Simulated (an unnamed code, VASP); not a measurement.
# WSe3 in VASP and in the unnamed code

```
CELL_PARAMETERS angstrom
2.84525 0.00000 0.00000
-1.42263 2.46406 0.00000
0.00000 0.00000 12.25955
ATOMIC_POSITIONS crystal
W 0.00000 0.00000 0.50000
Se 0.00000 0.00000 0.70917
Se 0.00000 0.00000 0.29083
Se 0.00000 0.00000 0.00000
```

Alike in both runs: functional PBE; k mesh 6 × 6 × 2; occupations gaussian, width 0.1 eV; collinear spin.

The unnamed code relaxed the structure, and its values are those at the end. VASP's run is a single point on that final structure, the one shown.

```csv
,VASP,unnamed code
version,VASP 6.6.1,unnamed code
potentials or method,"VASP PAW PBE potentials, release 64 (W_sv, Se)","scalar-relativistic, plane waves, PAW"
plane-wave cutoff (eV),520,420
valence electrons in the cell,32,62
```

The unnamed code gave:

- gap on the k mesh at the Fermi level (eV): none
- pressure (GPa): 0.1
- rms of the force components (eV/Å): 0.003
- net moment per atom (μB): 0.11
- size of the moment on the site where the two differ most (μB): 0.19

Problem. Which values does VASP return?

Solution. gap on the k mesh at the Fermi level (eV): none; pressure (GPa): 0.3; rms of the force components (eV/Å): 0.003; net moment per atom (μB): 0.11; size of the moment on the site where the two differ most (μB): 0.26.

Site moments also hang on the region over which each program counts them. A gap of «none» marks a metal or a gap that the smearing closes. With one functional, cell and mesh, what is left measures potentials, basis and numerics. VASP's potentials hold 32 valence electrons a cell and the unnamed code's 62, so a difference there can come from the potentials and not from the codes. The unnamed code's warnings: no starting moments.

The k mesh is coarse, so the values compare programs but aren't converged. Neither program's run includes spin-orbit coupling.

Run times:

|  | VASP | unnamed code |
| --- | --- | --- |
| wall time | not given | 27 s |
| run on | 1 core | 1 thread |
| processor | AMD EPYC 9R45 (Zen 5) | Arm Neoverse V2 |
| launch command | `mpirun -np 1 vasp_std > vasp.out` | `dft run input.yaml --threads 1 --pin off --max-ram 2560MiB --backend cpu --events-out ev --progress --plain --runs-dir out` |

Each run was timed once on a host shared with other jobs, which can slow it. The unnamed code's time covers its whole relaxation, of 4 steps. The unnamed code was a development build.
